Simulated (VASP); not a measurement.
# HF in VASP: further runs, part 2 of 2

VASP 6.6.1.

### Step 3. Single point, PBE

Input file INCAR:

```
SYSTEM = HF
PREC     = Accurate       ! precision mode
ENCUT    = 1010           ! plane-wave cutoff, eV
EDIFF    = 1E-6           ! SCF threshold, eV
ISMEAR   = -1             ! smearing method
SIGMA    = 0.05           ! smearing width, eV
LREAL    = Auto         
LASPH    = .True.         ! aspherical terms in the spheres
NELM     = 120            ! most SCF steps
ALGO     = Normal         ! electronic algorithm
ISIF     = 2              ! what is computed and relaxed
LWAVE    = .False.        ! write WAVECAR
LCHARG   = .False.        ! write CHGCAR
GGA      = PE             ! functional
NBANDS   = 56             ! bands
GGA_COMPAT= .False.
```

Input file KPOINTS:

```
Automatic mesh
0
Gamma
  1 1 1
  0 0 0
```

Input file POSCAR:

```
HF
1.0
    6.9795320000      0.0000000000      0.0000000000
    0.0000000000      6.9795320000      0.0000000000
    0.0000000000      0.0000000000      6.9795320000
F H
10 10
Direct
    0.5217685083      0.1550103932      0.2529539230
    0.5843371733      0.4622086409      0.6167462231
    0.1746392165      0.4287680034      0.3710993803
    0.6906480263      0.6089806594      0.3145912935
    0.9155914752      0.1883793928      0.3896393053
    0.9283287189      0.8179201700      0.9588465244
    0.1988958572      0.0368362807      0.0851776308
    0.3738359535      0.5884205417      1.1148168674
    0.8973381023      0.9527716185      0.6488400655
    0.3605829159      0.6619784822      0.7786481959
    0.4071189873      0.1045628847      0.2120915844
    0.5918734952      0.4979130406      0.4842874852
    0.2415921297      0.4471216695      0.2483977436
    0.6156573249      0.6214886614      0.2075927154
    1.0010986410      0.3025274474      0.3791371685
    0.9389884594      0.8800303516      0.8299267057
    0.0828565583     -0.0266063684      0.1140907442
    0.3744233854      0.6246120800      0.9715694405
    0.9257067666      1.0681661750      0.5698233062
    0.4347569436      0.5766432477      0.6910635269
```

Potentials or basis: VASP PAW PBE potentials, release 64 (F_h, H_h).

Command:

```sh
$ cat potpaw_PBE.64/F_h/POTCAR potpaw_PBE.64/H_h/POTCAR > POTCAR
$ mpirun -np 1 vasp_gam > vasp.out
```

OUTCAR:

```text
SYSTEM = HF
   PREC = Accurate
   ENCUT = 1010
   EDIFF = 1E-6
   ISMEAR = -1
   LREAL = Auto
   LASPH = .True.
   NELM = 120
   ISIF = 2
   GGA = PE

 ion  position               nearest neighbor table
   1  0.522  0.155  0.253-  11 0.92
   2  0.584  0.462  0.617-  12 0.96
   3  0.175  0.429  0.371-  13 0.98
   4  0.691  0.609  0.315-  14 0.92
   5  0.916  0.188  0.390-  15 1.00
   6  0.928  0.818  0.959-  16 1.00
[... 12 lines left out ...]
  19  0.926  0.068  0.570-   9 1.00
  20  0.435  0.577  0.691-  10 1.00

  LATTYP: Found a simple cubic cell.
 ALAT       =     6.9795320000

  Lattice vectors:

 A1 = (   6.9795320000,   0.0000000000,   0.0000000000)
 A2 = (   0.0000000000,   6.9795320000,   0.0000000000)
 A3 = (   0.0000000000,   0.0000000000,   6.9795320000)

Analysis of symmetry for initial positions (statically):
=====================================================================
 Subroutine PRICEL returns:
 Original cell was already a primitive cell.

 Routine SETGRP: Setting up the symmetry group for a
 simple cubic supercell.

 Subroutine GETGRP returns: Found  1 space group operations
 (whereof  1 operations were pure point group operations)
 out of a pool of 48 trial point group operations.

The static configuration has the point symmetry C_1 .

Analysis of symmetry for dynamics (positions and initial velocities):
=====================================================================
 Subroutine PRICEL returns:
 Original cell was already a primitive cell.

 Routine SETGRP: Setting up the symmetry group for a
 simple cubic supercell.

 Subroutine GETGRP returns: Found  1 space group operations
[... 132 lines left out ...]
   IALGO  =     38    algorithm
   IMIX   =      4    mixing-type and parameters
     AMIX     =   0.40;   BMIX     =  1.00
     AMIX_MAG =   1.60;   BMIX_MAG =  1.00
  volume/ion in A,a.u.               =      17.00       114.72
  Fermi-wavevector in a.u.,A,eV,Ry     =   1.010676  1.909900 13.897882  1.021466
  Thomas-Fermi vector in A             =   2.143679
   LORBIT       =      0    0 simple, 1 ext, 2 COOP (PROOUT), +10 PAW based schemes
   GGA     = PE    functional components
   LHFCALC =     F    Hartree Fock is set to
   AEXX    =    0.0000 exact exchange contribution
   IVDW    =     0    specifies the selected vdW correction
   LEPSILON=     F    determine dielectric tensor
   LRPA    =     F    only Hartree local field effects (RPA)
 non-spin polarized calculation
  energy-cutoff  :     1010.00
  volume of cell :      340.00
 maximum number of plane-waves:     12419
   NGX = 37   NGY = 37   NGZ = 37

 number of electron      80.0000003 magnetization

 Free energy of the ion-electron system (eV)
  ---------------------------------------------------
  ext. energy  EPLUGINS =         0.00000000
  ---------------------------------------------------
  free energy    TOTEN  =       -82.57110101 eV

  energy without entropy =      -82.57110101  energy(sigma->0) =      -82.57110101

 E-fermi :  -5.1375     XC(G=0):  -5.5153

 val. band max:       -6.3573330820   @ k =   0.0000   0.0000   0.0000
 cond. band min:       0.2538754584   @ k =   0.0000   0.0000   0.0000
 fundamental gap:      6.6112085403
 Fermi energy:        -5.1375260828

 k-point     1 :       0.0000    0.0000    0.0000
  band No.  band energies     occupation
      1     -28.9673      2.00000
      2     -28.5067      2.00000
      3     -28.4942      2.00000
      4     -28.1462      2.00000
      5     -27.9444      2.00000
      6     -27.7760      2.00000
[... 44 lines left out ...]
     51       5.9471      0.00000
     52       6.1451      0.00000
 [bands above 52 left out]

------------------------ aborting loop because EDIFF is reached ----------------------------------------

  FORCE on cell =-STRESS in cart. coord.  units (eV):
  Direction    XX          YY          ZZ          XY          YZ          ZX
  --------------------------------------------------------------------------------------
  -------------------------------------------------------------------------------------
  Total        1.0734603     -1.1895855      0.3185959     -0.4644047      0.6551716      1.6354304
  in kB        5.0584522     -5.6056677      1.5013153     -2.1884077      3.0873564      7.7066164
  external PRESSURE =       0.3180332 kB  Pullay stress =       0.0000000 kB

 VOLUME and BASIS-vectors are now :
 -----------------------------------------------------------------------------
  energy-cutoff  :     1010.00
  volume of cell :      340.00
      direct lattice vectors                 reciprocal lattice vectors
     6.979532000  0.000000000  0.000000000     0.143276082  0.000000000  0.000000000
     0.000000000  6.979532000  0.000000000     0.000000000  0.143276082  0.000000000
     0.000000000  0.000000000  6.979532000     0.000000000  0.000000000  0.143276082

 POSITION                                       TOTAL-FORCE (eV/Angst)
 -----------------------------------------------------------------------------------
      3.64170      1.08190      1.76550         1.067828      0.570311      0.452884
      4.07840      3.22600      4.30460        -0.396717     -0.257902      0.183198
      1.21890      2.99260      2.59010         0.361787      0.070262     -0.746105
      4.82040      4.25040      2.19570         1.082419     -0.173339      1.380930
      6.39040      1.31480      2.71950         0.514409      0.859044      0.130280
      6.47930      5.70870      6.69230         0.201950      0.305153     -0.359763
[... 12 lines left out ...]
      6.46100      0.47577      3.97710        -0.339748     -0.713627      0.130861
      3.03440      4.02470      4.82330         0.222410      0.086622      0.623499
 -----------------------------------------------------------------------------------
    total drift:                               -0.005963     -0.004469      0.013788

  FREE ENERGIE OF THE ION-ELECTRON SYSTEM (eV)
  ---------------------------------------------------
  free  energy   TOTEN  =       -82.5711010072 eV

  energy  without entropy=      -82.5711010071  energy(sigma->0) =      -82.57110101
```

OSZICAR:

```text
N       E                     dE             d eps       ncg     rms          rms(c)
DAV:   1     0.132966282323E+04    0.13297E+04   -0.60021E+04   112   0.221E+03
DAV:   2     0.208100853943E+03   -0.11216E+04   -0.10527E+04   176   0.390E+02
DAV:   3    -0.773846710582E+02   -0.28549E+03   -0.28260E+03   136   0.210E+02
DAV:   4    -0.872462116102E+02   -0.98615E+01   -0.98143E+01   136   0.437E+01
DAV:   5    -0.875083429406E+02   -0.26213E+00   -0.26175E+00   168   0.689E+00    0.158E+01
DAV:   6    -0.826300701021E+02    0.48783E+01   -0.17308E+01   136   0.201E+01    0.663E+00
DAV:   7    -0.825910016007E+02    0.39069E-01   -0.74410E-01   144   0.404E+00    0.405E+00
DAV:   8    -0.825742419009E+02    0.16760E-01   -0.15130E-01   144   0.317E+00    0.526E-01
DAV:   9    -0.825724729991E+02    0.17689E-02   -0.22390E-02   144   0.863E-01    0.304E-01
DAV:  10    -0.825722619607E+02    0.21104E-03   -0.92129E-03   136   0.543E-01    0.164E-01
DAV:  11    -0.825716343158E+02    0.62764E-03   -0.75337E-04   144   0.248E-01    0.109E-01
DAV:  12    -0.825711695752E+02    0.46474E-03   -0.11459E-03   152   0.277E-01    0.302E-02
DAV:  13    -0.825711305752E+02    0.39000E-04   -0.21676E-04   144   0.898E-02    0.233E-02
DAV:  14    -0.825711051325E+02    0.25443E-04   -0.61652E-05   136   0.554E-02    0.127E-02
DAV:  15    -0.825711020626E+02    0.30699E-05   -0.11439E-05   144   0.281E-02    0.804E-03
DAV:  16    -0.825711014594E+02    0.60313E-06   -0.13253E-05   144   0.257E-02    0.544E-03
DAV:  17    -0.825711010072E+02    0.45225E-06   -0.17896E-06    96   0.116E-02
   1 F= -.82571101E+02 E0= -.82571101E+02  d E =-.689640E-10
```

stdout:

```text
POSCAR found type information on POSCAR F H
 POSCAR found :  2 types and      20 ions
 scaLAPACK will be used
 LDA part: xc-table for (Slater+PW92), standard interpolation
 POSCAR, INCAR and KPOINTS ok, starting setup
 FFT: planning ... GRIDC
 FFT: planning ... GRID_SOFT
 FFT: planning ... GRID
 WAVECAR not read
 entering main loop
```

It took 86 s on 1 thread of Intel Xeon Platinum 8259CL at 2.50GHz (Skylake/Cascade Lake), shared host; peak memory 0.77 GiB.

What came out:

```
Free energy   : -82.5711 eV
Pressure      : 0.0 GPa
Largest force : 1.884 eV/Å
```

Forces in eV/Å, atoms in the order of the input:
```
F    1.068  0.570  0.453
F   -0.397 -0.258  0.183
F    0.362  0.070 -0.746
F    1.082 -0.173  1.381
F    0.514  0.859  0.130
F    0.202  0.305 -0.360
F    0.338  0.339  0.207
F    0.286  0.189 -0.748
F    0.167  0.773 -0.861
F   -0.234  0.098 -0.113
H   -1.181 -0.593 -0.502
H    0.598  0.128 -0.424
H   -0.390  0.265  0.722
H   -1.234  0.106 -1.420
H   -0.280 -0.910  0.026
H   -0.255 -0.456  1.128
H   -0.243 -0.317 -0.360
H   -0.287 -0.369  0.549
H   -0.340 -0.714  0.131
H    0.222  0.087  0.623
```

Caveat: the k points lie up to 0.90 Å⁻¹ apart, too coarse for converged energies, forces and pressures; the atoms stand as in a frame of molecular dynamics.
